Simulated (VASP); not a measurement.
# GaSb3 in VASP: a series of runs, part 2 of 2

VASP 6.6.1. The steps go on from the part before.

### 5 Single point, r2SCAN (27.52 Å³/atom)

This run uses another cell than the first one, of 27.52 Å³/atom.

File POSCAR:

```
GaSb3
1.0
    0.0000000000      3.8037624973      3.8037624973
    3.8037624973      0.0000000000      3.8037624973
    3.8037624973      3.8037624973      0.0000000000
Sb Ga
3 1
Direct
    0.5000000000      0.5000000000      0.5000000000
    0.7500000000      0.7500000000      0.7500000000
    0.2500000000      0.2500000000      0.2500000000
    0.0000000000      0.0000000000      0.0000000000
```

File INCAR.step1:

```
PREC     = Accurate       # precision mode
ENCUT    = 550            # plane-wave cutoff, eV
ISMEAR   = -1             # smearing method
SIGMA    = 0.05           # smearing width, eV
LREAL    = False          # projectors in reciprocal space
LASPH    = True           # aspherical terms in the spheres
NELM     = 120            # most SCF steps
NBANDS   = 22             # bands
GGA      = PE             # functional
ALGO     = Normal         # electronic algorithm
EDIFF    = 1E-5           # SCF threshold, eV
LWAVE    = True           # write WAVECAR
LCHARG   = False          # write CHGCAR
GGA_COMPAT= False
```

File INCAR.step2:

```
PREC     = Accurate       # precision mode
ENCUT    = 550            # plane-wave cutoff, eV
EDIFF    = 1E-6           # SCF threshold, eV
ISMEAR   = -1             # smearing method
SIGMA    = 0.05           # smearing width, eV
LREAL    = False          # projectors in reciprocal space
LASPH    = True           # aspherical terms in the spheres
NELM     = 120            # most SCF steps
ALGO     = Normal         # electronic algorithm
ISIF     = 2              # what is computed and relaxed
LWAVE    = False          # write WAVECAR
LCHARG   = True           # write CHGCAR
METAGGA  = R2SCAN         # meta-GGA
LMIXTAU  = True         
LELF     = True           # ELF
LVHAR    = True         
NBANDS   = 22             # bands
ISTART   = 1            
GGA_COMPAT= False
```

File KPOINTS:

```
Automatic mesh
0
Gamma
  6 6 6
```

Potentials or basis: VASP PAW PBE potentials, release 64 (Sb, Ga_d).

On the command line:

```console
> cat potpaw_PBE.64/Sb/POTCAR potpaw_PBE.64/Ga_d/POTCAR > POTCAR
> cp INCAR.step1 INCAR
> mpirun -np 1 vasp_std > vasp.out
> cp INCAR.step2 INCAR
> mpirun -np 1 vasp_std > vasp.out
```

OUTCAR:

```text
PREC = Accurate
   ENCUT = 550
   EDIFF = 1E-6
   ISMEAR = -1
   LREAL = False
   LASPH = True
   NELM = 120
   ISIF = 2
   METAGGA = R2SCAN
   ISTART = 1

 ion  position               nearest neighbor table
   1  0.500  0.500  0.500-   2 3.29   3 3.29   3 3.29   3 3.29   3 3.29   2 3.29   2 3.29   2 3.29

   2  0.750  0.750  0.750-   1 3.29   4 3.29   1 3.29   1 3.29   1 3.29   4 3.29   4 3.29   4 3.29

   3  0.250  0.250  0.250-   1 3.29   4 3.29   4 3.29   4 3.29   4 3.29   1 3.29   1 3.29   1 3.29

   4  0.000  0.000  0.000-   2 3.29   3 3.29   2 3.29   2 3.29   2 3.29   3 3.29   3 3.29   3 3.29

  LATTYP: Found a face centered cubic cell.
 ALAT       =     7.6075249946

  Lattice vectors:

 A1 = (   0.0000000000,   3.8037624973,   3.8037624973)
 A2 = (   3.8037624973,   0.0000000000,   3.8037624973)
 A3 = (   3.8037624973,   3.8037624973,   0.0000000000)

Analysis of symmetry for initial positions (statically):
=====================================================================
 Subroutine PRICEL returns:
 Original cell was already a primitive cell.

 Routine SETGRP: Setting up the symmetry group for a
 face centered cubic supercell.

 Subroutine GETGRP returns: Found 48 space group operations
 (whereof 48 operations were pure point group operations)
 out of a pool of 48 trial point group operations.

The static configuration has the point symmetry O_h .

Analysis of symmetry for dynamics (positions and initial velocities):
=====================================================================
 Subroutine PRICEL returns:
 Original cell was already a primitive cell.

 Routine SETGRP: Setting up the symmetry group for a
 face centered cubic supercell.

 Subroutine GETGRP returns: Found 48 space group operations
 (whereof 48 operations were pure point group operations)
[... 113 lines left out ...]
   EFERMI_NEDOS =   21; number of points for ismear=-14 and -15
   IALGO  =     38    algorithm
   IMIX   =      4    mixing-type and parameters
     AMIX     =   0.40;   BMIX     =  1.00
     AMIX_MAG =   1.60;   BMIX_MAG =  1.00
  volume/ion in A,a.u.               =      27.52       185.70
  Fermi-wavevector in a.u.,A,eV,Ry     =   1.037299  1.960212 14.639733  1.075990
  Thomas-Fermi vector in A             =   2.171731
   LORBIT       =      0    0 simple, 1 ext, 2 COOP (PROOUT), +10 PAW based schemes
   METAGGA = R2SCAN    functional components
   LHFCALC =     F    Hartree Fock is set to
   AEXX    =    0.0000 exact exchange contribution
   IVDW    =     0    specifies the selected vdW correction
   LEPSILON=     F    determine dielectric tensor
   LRPA    =     F    only Hartree local field effects (RPA)
 non-spin polarized calculation
  energy-cutoff  :      550.00
  volume of cell :      110.07
 maximum number of plane-waves:      3250
 NGX is ok and might be reduce to    42

 number of electron      27.9999988 magnetization

 Free energy of the ion-electron system (eV)
  ---------------------------------------------------
  ext. energy  EPLUGINS =         0.00000000
  ---------------------------------------------------
  free energy    TOTEN  =       -87.02193505 eV

  energy without entropy =      -86.99293567  energy(sigma->0) =      -87.00743536

 E-fermi :   6.8213     XC(G=0): -10.5287

 val. band max:        6.7627447620   @ k =  -0.3333   0.3333   0.1667
 cond. band min:       6.8987713670   @ k =  -0.1667   0.1667   0.0000
 fundamental gap:      0.1360266050
 Fermi energy:         6.8213270906

 k-point     1 :       0.0000    0.0000    0.0000
  band No.  band energies     occupation
      1      -8.7134      2.00000
      2      -8.7134      2.00000
      3      -8.7134      2.00000
      4      -8.7018      2.00000
      5      -8.7018      2.00000
      6      -5.8806      2.00000
[... 389 lines left out ...]
     21      11.1819      0.00000
     22      14.2368      0.00000

------------------------ aborting loop because EDIFF is reached ----------------------------------------

  FORCE on cell =-STRESS in cart. coord.  units (eV):
  Direction    XX          YY          ZZ          XY          YZ          ZX
  --------------------------------------------------------------------------------------
  -------------------------------------------------------------------------------------
  Total       -2.7201956     -2.7201956     -2.7201956     -0.0000000      0.0000000      0.0000000
  in kB      -39.5950180    -39.5950180    -39.5950180     -0.0000000      0.0000000      0.0000000
  external PRESSURE =     -39.5950180 kB  Pullay stress =       0.0000000 kB

 VOLUME and BASIS-vectors are now :
 -----------------------------------------------------------------------------
  energy-cutoff  :      550.00
  volume of cell :      110.07
      direct lattice vectors                 reciprocal lattice vectors
     0.000000000  3.803762497  3.803762497    -0.131448796  0.131448796  0.131448796
     3.803762497  0.000000000  3.803762497     0.131448796 -0.131448796  0.131448796
     3.803762497  3.803762497  0.000000000     0.131448796  0.131448796 -0.131448796

 POSITION                                       TOTAL-FORCE (eV/Angst)
 -----------------------------------------------------------------------------------
      3.80376      3.80376      3.80376         0.000000     -0.000000     -0.000000
      5.70564      5.70564      5.70564        -0.000000     -0.000000     -0.000000
      1.90188      1.90188      1.90188         0.000000      0.000000      0.000000
      0.00000      0.00000      0.00000         0.000000     -0.000000     -0.000000
 -----------------------------------------------------------------------------------
    total drift:                               -0.000000      0.000000      0.000000

  FREE ENERGIE OF THE ION-ELECTRON SYSTEM (eV)
  ---------------------------------------------------
  free  energy   TOTEN  =       -87.0219350514 eV

  energy  without entropy=      -86.9929356682  energy(sigma->0) =      -87.00743536
```

OUTCAR.step1:

```text
PREC = Accurate
   ENCUT = 550
   ISMEAR = -1
   LREAL = False
   LASPH = True
   NELM = 120
[... 619 lines left out ...]
      5.70564      5.70564      5.70564         0.000000     -0.000000      0.000000
      1.90188      1.90188      1.90188        -0.000000      0.000000     -0.000000
      0.00000      0.00000      0.00000         0.000000     -0.000000     -0.000000
 -----------------------------------------------------------------------------------
    total drift:                               -0.000000      0.000000      0.000000

  FREE ENERGIE OF THE ION-ELECTRON SYSTEM (eV)
  ---------------------------------------------------
  free  energy   TOTEN  =       -14.3806369467 eV

  energy  without entropy=      -14.3486198954  energy(sigma->0) =      -14.36462842
```

OSZICAR.step1:

```text
N       E                     dE             d eps       ncg     rms          rms(c)
DAV:   1     0.166810879949E+03    0.16681E+03   -0.11877E+04   718   0.139E+03
DAV:   2     0.186592408947E+01   -0.16494E+03   -0.15899E+03   794   0.335E+02
DAV:   3    -0.139207571811E+02   -0.15787E+02   -0.15246E+02   874   0.837E+01
DAV:   4    -0.143967178214E+02   -0.47596E+00   -0.47388E+00   752   0.148E+01
DAV:   5    -0.144086400976E+02   -0.11922E-01   -0.11921E-01   930   0.247E+00    0.287E+00
DAV:   6    -0.143862307694E+02    0.22409E-01   -0.42963E-02   882   0.181E+00    0.155E+00
DAV:   7    -0.143807242265E+02    0.55065E-02   -0.21841E-02   840   0.886E-01    0.207E-01
DAV:   8    -0.143805792031E+02    0.14502E-03   -0.17021E-03   788   0.355E-01    0.844E-02
DAV:   9    -0.143806353166E+02   -0.56113E-04   -0.18497E-04   824   0.817E-02    0.249E-02
DAV:  10    -0.143806369467E+02   -0.16301E-05   -0.11425E-05   504   0.333E-02
   1 F= -.14380637E+02 E0= -.14364628E+02  d E =-.320171E-01
```

Wall time 3.1 min (1 thread of Intel Xeon 8481C, shared host); peak memory 0.3 GiB.

Results:

```yaml
Free_energy: -87.0219 eV
Pressure: -4.0 GPa
Band_gap_on_the_k_mesh: zero (bands 14 and 15 overlap by 3.53 eV)
```

Caveat: the cell stands under tension; the PAW data sets were made with another functional, which shifts forces and pressure a little; spin-orbit coupling is left out, which moves the levels of the heavy elements.

### 6 Single point, r2SCAN

File POSCAR:

```
GaSb3
1.0
    0.0000000000      3.7305950000      3.7305950000
    3.7305950000      0.0000000000      3.7305950000
    3.7305950000      3.7305950000      0.0000000000
Sb Ga
3 1
Direct
    0.5000000000      0.5000000000      0.5000000000
    0.7500000000      0.7500000000      0.7500000000
    0.2500000000      0.2500000000      0.2500000000
    0.0000000000      0.0000000000      0.0000000000
```

File INCAR.step1:

```
SYSTEM = GaSb3
PREC = Accurate ; ENCUT = 550
ISMEAR = -1 ; SIGMA = 0.05
LREAL = .False. ; LASPH = .True.
NELM = 120 ; NBANDS = 22
GGA = PE ; ALGO = Normal
EDIFF = 1E-5 ; LWAVE = .True.
LCHARG = .False. ; GGA_COMPAT = .False.
```

File INCAR.step2:

```
SYSTEM = GaSb3
PREC = Accurate ; ENCUT = 550
EDIFF = 1E-6 ; ISMEAR = -1
SIGMA = 0.05 ; LREAL = .False.
LASPH = .True. ; NELM = 120
ALGO = Normal ; ISIF = 2
LWAVE = .False. ; LCHARG = .True.
METAGGA = R2SCAN ; LMIXTAU = .True.
LELF = .True. ; LVHAR = .True.
NBANDS = 22 ; ISTART = 1
GGA_COMPAT = .False.
```

File KPOINTS:

```
Automatic mesh
0
Gamma
  6 6 6
  0 0 0
```

Potentials or basis: VASP PAW PBE potentials, release 64 (Sb, Ga_d).

On the command line:

```console
> cat potpaw_PBE.64/Sb/POTCAR potpaw_PBE.64/Ga_d/POTCAR > POTCAR
> cp INCAR.step1 INCAR
> mpirun -np 1 vasp_std > vasp.out
> cp INCAR.step2 INCAR
> mpirun -np 1 vasp_std > vasp.out
```

Run time: 2.4 min. Hardware: 1 thread of Intel Xeon 8481C, shared host; peak memory 0.27 GiB.

It converged, with:

```
Free energy            : -87.1306 eV
Pressure               : -1.5 GPa
Band gap on the k mesh : zero (bands 14 and 15 overlap by 3.80 eV)
```

Levels at points of the mesh, in eV from the Fermi level:
| k point | band 11 | band 12 | band 13 | band 14 | band 15 | band 16 | band 17 | band 18 |
| --- | --- | --- | --- | --- | --- | --- | --- | --- |
| (0.00, 0.00, 0.00) | -2.82 | -2.82 | -2.68 | -2.68 | -2.68 | -0.89 | -0.89 | -0.89 |
| (0.50, 0.00, 0.00) | -3.88 | -2.87 | -2.87 | -0.54 | -0.12 | 2.07 | 2.07 | 3.03 |
| (0.50, 0.50, 0.00) | -5.56 | 0.65 | 0.91 | 0.91 | 0.99 | 1.78 | 1.78 | 1.95 |

Caveat: the PAW data sets were made with another functional, which shifts forces and pressure a little; spin-orbit coupling is left out, which moves the levels of the heavy elements.

### 7 Overview

```tsv
level	cell	cutoff (eV)	gap on the mesh (eV)	pressure (GPa)
PBEsol	a = 5.303, b = 5.303, c = 5.224 Å, angles 60.5, 60.5, 59.0°, 4 atoms	500	none	-3.4
r2SCAN	a = 5.168 Å, angles 60.0°, 4 atoms	550	none	1.8
r2SCAN	a = 5.205 Å, angles 60.0°, 4 atoms	550	none	0.6
r2SCAN	a = 5.379 Å, angles 60.0°, 4 atoms	550	none	-4.0
r2SCAN	a = 5.276 Å, angles 60.0°, 4 atoms	550	none	-1.5
```

Alike in all rows: task single point; potentials or basis VASP PAW PBE potentials, release 64 (Sb, Ga_d); no spin polarisation; k mesh 6 × 6 × 6; smearing fermi-dirac 0.05 eV.

Caveats: the PAW data sets were made with another functional, which shifts forces and pressure a little; spin-orbit coupling is left out, which moves the levels of the heavy elements; the cell stands under tension (at least some runs).

Total energies depend on the potentials used, so only differences within one code and one set of settings carry meaning.

The gap in the log of VASP goes by the Fermi energy; the results here count the filled bands.